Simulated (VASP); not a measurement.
A run of VASP 6.6.1 is set up as follows.

The input INCAR:

```
SYSTEM = TiSi10N16
PREC = Accurate
ENCUT = 520
EDIFF = 1E-6
ISMEAR = -1
SIGMA = 0.01
LREAL = .FALSE.
LASPH = .TRUE.
NELM = 120
ALGO = Normal
ISIF = 2
LWAVE = .FALSE.
LCHARG = .FALSE.
GGA = PE
NBANDS = 85
NELECT = 136.0
GGA_COMPAT = .FALSE.
```

File KPOINTS:

```
Automatic mesh
0
Gamma
  1 1 1
  0.25 0.25 0.25
```

POSCAR

```
TiSi10N16
1.0
    7.6633883300      0.0000000000      0.0000000000
   -3.8316941700      6.6366889800      0.0000000000
    0.0000000000      0.0000000000      5.8522780000
Si Ti N
10 1 16
Direct
    0.2298605283      0.8262876287      0.3845314594
    0.8293959233      0.5963479699      0.1261129427
    0.1781557157      0.4023435493      0.3747656895
    0.5878933007      0.7645951189      0.3752793357
    0.7716342676      0.1774035221      0.1250981242
    0.2300815064      0.8264297177      0.8652483700
    0.8180152245      0.5843342986      0.6265577268
    0.1777204386      0.4026675060      0.8718229038
    0.5875054337      0.7640694050      0.8733488054
    0.7635920003      0.1820776902      0.6260369039
    0.4003127990      0.2335960002      0.1258933701
    0.3314575294      0.6645007794      0.3713295917
    0.6898743073      0.3434855855      0.1310740877
    0.9657692161      0.6781917932      0.3765612297
    0.2902585476      0.9448734179      0.1250960737
    0.6722133071      0.7034096391      0.1243819928
    0.3290824244      0.3099922275      0.3781850418
    0.0288851188      0.3343332807      0.1230732716
    0.7037720333      0.0281774542      0.3737184050
    0.3312023815      0.6645586396      0.8753989472
    0.6809040656      0.3400319055      0.6322414964
    0.9661133073      0.6792435224      0.8758399721
    0.2976841434      0.9528070426      0.6249185360
    0.6735279893      0.7072207262      0.6243360278
    0.3291814249      0.3111000088      0.8740239271
    0.0288592825      0.3279321973      0.6230367047
    0.7032258180      0.0275485262      0.8764573385
```

Potentials or basis: VASP PAW PBE potentials, release 64 (Si, Ti_sv, N).

Launch:

```sh
$ cat potpaw_PBE.64/Si/POTCAR potpaw_PBE.64/Ti_sv/POTCAR potpaw_PBE.64/N/POTCAR > POTCAR
$ mpirun -np 1 vasp_std > vasp.out
```

Task: Estimate the largest force.

Result: 0.143 eV/Å.

Forces on the atoms (eV/Å):
```
Si  -0.014 -0.087 -0.014
Si  -0.008 -0.032 -0.004
Si  -0.034  0.025  0.000
Si   0.034 -0.076  0.007
Si   0.088  0.045  0.019
Si  -0.049 -0.043  0.077
Si  -0.019 -0.037 -0.028
Si   0.009  0.004 -0.004
Si   0.043 -0.095  0.015
Si   0.066  0.073 -0.079
Ti  -0.007  0.005 -0.057
N   -0.061  0.012  0.059
N   -0.040  0.095 -0.094
N    0.074  0.078  0.005
N   -0.032 -0.102 -0.018
N   -0.021  0.015  0.046
N    0.020  0.027  0.026
N   -0.069 -0.106  0.067
N   -0.029  0.066  0.023
N   -0.047  0.021  0.004
N    0.025  0.015 -0.071
N    0.067  0.034 -0.029
N    0.029  0.029 -0.025
N   -0.035  0.000  0.033
N    0.088  0.004 -0.040
N   -0.068 -0.075  0.056
N   -0.010  0.107  0.027
```

Caveat: the cell carries a net charge on a neutralising background, which shifts energy and pressure.

The PBE single point behind this (27 atoms in its input) took 6.1 min on one MPI rank of Intel Xeon (Emerald Rapids). The host was shared, so the time is rough.
